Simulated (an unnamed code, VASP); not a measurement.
## Ta: VASP beside the unnamed code

File INCAR:

```
SYSTEM = Ta
PREC = Accurate
ENCUT = 500
EDIFF = 1E-6
ISMEAR = 1
SIGMA = 0.05
LREAL = .False.
LASPH = .True.
NELM = 120
ALGO = Normal
ISIF = 2
LWAVE = .False.
LCHARG = .False.
GGA = PE
NBANDS = 12
GGA_COMPAT = .False.
```

KPOINTS

```
Automatic mesh
0
Gamma
  14 14 14
  0 0 0
```

Contents of POSCAR:

```
Ta
1.0
   -1.6512800000      1.6512800000      1.6512800000
    1.6512800000     -1.6512800000      1.6512800000
    1.6512800000      1.6512800000     -1.6512800000
Ta
1
Direct
    0.0000000000      0.0000000000      0.0000000000
```

Input for the unnamed code:

```yaml
crystal:
  lattice:
    - [-1.65128, 1.65128, 1.65128]
    - [1.65128, -1.65128, 1.65128]
    - [1.65128, 1.65128, -1.65128]
  atoms:
    - { symbol: Ta, position: [0.0, 0.0, 0.0] }
kpoints:
  mp_grid:
    grid: [14, 14, 14]
hamiltonian:
  xc: pbe
  pseudopotentials:
    kind: paw
scf:
  convergence:
    dr2_threshold: 1.0e-09
  occupations:
    method: cold
    width: 0.05
output:
  forces: true
  stress: true
```

Alike in both runs: task single point; functional PBE; k mesh 14 × 14 × 14; no spin polarisation.

|  | VASP | unnamed code |
| --- | --- | --- |
| version | VASP 6.6.1 | unnamed code |
| potentials or method | VASP PAW PBE potentials, release 64 (Ta_pv), cutoff 500 eV | plane waves, PAW |
| occupations | methfessel-paxton of order 1, width 0.05 eV | cold, width 0.05 eV |
| valence electrons in the cell | 11 | 13 |

```csv
,VASP,unnamed code,unnamed code less VASP
pressure (GPa),3.2,3.1,-0.10
```

VASP's potentials hold 11 valence electrons a cell and the unnamed code's 13, so a difference there can come from the potentials and not from the codes. The unnamed code's warnings: stress scf threshold loose.

Neither program's run includes spin-orbit coupling.
